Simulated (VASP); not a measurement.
Set up this calculation in VASP 6.6.1, as the native input.

- Task: single point
- Functional: r2SCAN
- Potentials or basis: VASP PAW PBE potentials, release 64 (Hg, Te)
- Cutoff: 520 eV
- k mesh: 4 × 4 × 4
- Occupations: fermi-dirac, width 0.05 eV
- Spin: no spin polarisation
- Dipole correction: no
- Further INCAR settings: ALGO = Normal; EDIFF = 1e-06; NBANDS = 16

HgTe:

```xyz
2
Lattice="0.0000 3.2145 3.2145 3.2145 0.0000 3.2145 3.2145 3.2145 0.0000" Properties=species:S:1:pos:R:3 pbc="T T T"
Hg    0.0000    0.0000    0.0000
Te    4.8217    4.8217    4.8217
```

These files were run (other wordings do the same):

POSCAR

```
HgTe
1.0
    0.0000000000      3.2145000000      3.2145000000
    3.2145000000      0.0000000000      3.2145000000
    3.2145000000      3.2145000000      0.0000000000
Hg Te
1 1
Direct
    0.0000000000      0.0000000000      0.0000000000
    0.7500000000      0.7500000000      0.7500000000
```

INCAR.step1

```
SYSTEM = HgTe
PREC     = Accurate       ! precision mode
ENCUT    = 520            ! plane-wave cutoff, eV
ISMEAR   = -1             ! smearing method
SIGMA    = 0.05           ! smearing width, eV
LREAL    = .False.        ! projectors in reciprocal space
LASPH    = .True.         ! aspherical terms in the spheres
NELM     = 60             ! most SCF steps
NBANDS   = 16             ! bands
GGA      = PE             ! functional
ALGO     = Normal         ! electronic algorithm
EDIFF    = 1E-4           ! SCF threshold, eV
LWAVE    = .True.         ! write WAVECAR
LCHARG   = .False.        ! write CHGCAR
```

INCAR.step2

```
SYSTEM = HgTe
PREC     = Accurate       ! precision mode
ENCUT    = 520            ! plane-wave cutoff, eV
EDIFF    = 1E-6           ! SCF threshold, eV
ISMEAR   = -1             ! smearing method
SIGMA    = 0.05           ! smearing width, eV
LREAL    = .False.        ! projectors in reciprocal space
LASPH    = .True.         ! aspherical terms in the spheres
NELM     = 60             ! most SCF steps
ALGO     = Normal         ! electronic algorithm
ISIF     = 2              ! what is computed and relaxed
LWAVE    = .False.        ! write WAVECAR
LCHARG   = .False.        ! write CHGCAR
METAGGA  = R2SCAN         ! meta-GGA
LMIXTAU  = .True.       
NBANDS   = 16             ! bands
ISTART   = 1
```

KPOINTS

```
regular mesh
0
Gamma
  4 4 4
  0 0 0
```

Potentials or basis: VASP PAW PBE potentials, release 64 (Hg, Te).

Launch:

```sh
$ cat potpaw_PBE.64/Hg/POTCAR potpaw_PBE.64/Te/POTCAR > POTCAR
$ cp INCAR.step1 INCAR
$ mpirun -np 1 vasp_std > vasp.out
$ cp INCAR.step2 INCAR
$ mpirun -np 1 vasp_std > vasp.out
```

Results of the run:

```
Pressure               : 3.7 GPa
Band gap on the k mesh : zero (filled and empty bands touch)
```

Caveat: the k points lie up to 0.42 Å⁻¹ apart; semilocal functionals underestimate gaps, and a narrow one can read as zero; the PAW data sets were made with another functional, which shifts forces and pressure a little; spin-orbit coupling is left out, which moves the levels of the heavy elements.

Wall time 46 s on 1 thread of Intel(R) Xeon(R) Platinum 8259CL CPU @ 2.50GHz (Skylake/Cascade Lake), with other jobs on the host, peak memory 0.22 GiB.
